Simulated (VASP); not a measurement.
# CsCl: single point with PBEsol

CsCl:

```
Cs Cl
1.0
     0.00000    3.22920    3.79080
     3.22920    0.00000    3.79080
     3.22920    3.22920    0.00000
Cs Cl
1 1
Direct
  0.00000 0.00000 0.00000
  0.50000 0.50000 0.50000
```

This cell differs from its parent crystal: strain -0.080 along x and y, +0.080 along z.

| Item | Value |
| --- | --- |
| Program | VASP 6.6.1 |
| Task | single point |
| Functional | PBEsol |
| Potentials or basis | VASP PAW PBE potentials, release 64 (Cs_sv, Cl) |
| Cutoff | 500 eV |
| k mesh | 6 × 6 × 6 |
| Occupations | gaussian, width 0.05 eV |
| Spin | no spin polarisation |
| Dipole correction | no |
| Further INCAR settings | ALGO = Normal; EDIFF = 1e-06; NBANDS = 15 |

The pressure is 1.9 GPa and the band gap on the k mesh is 4.56 eV, indirect (least direct gap 4.74 eV).

Stress tensor (GPa, compression positive):
```
 3.51  0.00  0.00
 0.00  3.51  0.00
 0.00  0.00 -1.25
```

Levels at points of the mesh, in eV from the valence-band top:
| k point | band 6 | band 7 | band 8 | band 9 | band 10 | band 11 |
| --- | --- | --- | --- | --- | --- | --- |
| (0.00, 0.00, 0.00) | -0.51 | -0.18 | -0.18 | 4.56 | 6.07 | 7.08 |
| (0.50, 0.00, 0.00) | -1.15 | -0.90 | -0.78 | 6.69 | 7.57 | 8.57 |
| (0.50, 0.50, 0.00) | -0.51 | -0.15 | -0.15 | 5.09 | 7.33 | 8.65 |
| (0.50, 0.00, 0.50) | -0.51 | -0.01 | 0.00 | 5.03 | 7.23 | 9.04 |

Wall time 62 s on 1 thread of Intel Xeon 8259CL (shared host), peak memory 0.21 GiB.

Caveat: the cell differs from its parent crystal (strain -0.080 along x and y, +0.080 along z); the PAW data sets were made with another functional, which shifts forces and pressure a little; spin-orbit coupling is left out, which moves the levels of the heavy elements. A k mesh can miss the band edges.
